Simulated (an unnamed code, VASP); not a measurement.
## One calculation of Al2SbP, two programs

```
CELL_PARAMETERS angstrom
4.19447 0.00000 0.00000
0.00000 4.19447 0.00000
0.00000 0.00000 5.94702
ATOMIC_POSITIONS crystal
P 0.00000 0.00000 0.00000
Al 0.00000 0.50000 0.77759
Al 0.50000 0.00000 0.22241
Sb 0.50000 0.50000 0.50000
```

Alike in both runs: task single point; functional r2SCAN; k mesh 6 × 6 × 4; no spin polarisation.

|  | VASP | unnamed code |
| --- | --- | --- |
| version | VASP 6.6.1 | unnamed code |
| potentials or method | VASP PAW PBE potentials, release 64 (P, Al, Sb) | plane waves, PAW |
| plane-wave cutoff (eV) | 520 | 500 |
| occupations | gaussian, width 0.01 eV | fixed |
| valence electrons in the cell | 16 | 26 |

|  | VASP | unnamed code | unnamed code less VASP |
| --- | --- | --- | --- |
| gap on the k mesh at the Fermi level (eV) | 0.95 | 0.96 | +0.011 |
| pressure (GPa) | -3.6 | -3.6 | 0.00 |
| rms of the force components (eV/Å) | 0.015 | 0.032 | +0.0169 |

VASP's potentials were made for PBE, not for r2SCAN. VASP's potentials hold 16 valence electrons a cell and the unnamed code's 26, so a difference there can come from the potentials and not from the codes.

Spin-orbit coupling is off throughout.

Time and hardware:

- unnamed code: 6.4 s of wall time on 2 threads of an Arm Neoverse V2, started by `dft run input.yaml --threads 2 --pin off --max-ram 2764MiB --backend cpu --events-out ev --progress --plain --runs-dir out`.

Each run was timed once on a host shared with other jobs, which can slow it. A time includes anything else that the run computed. The unnamed code was a development build.
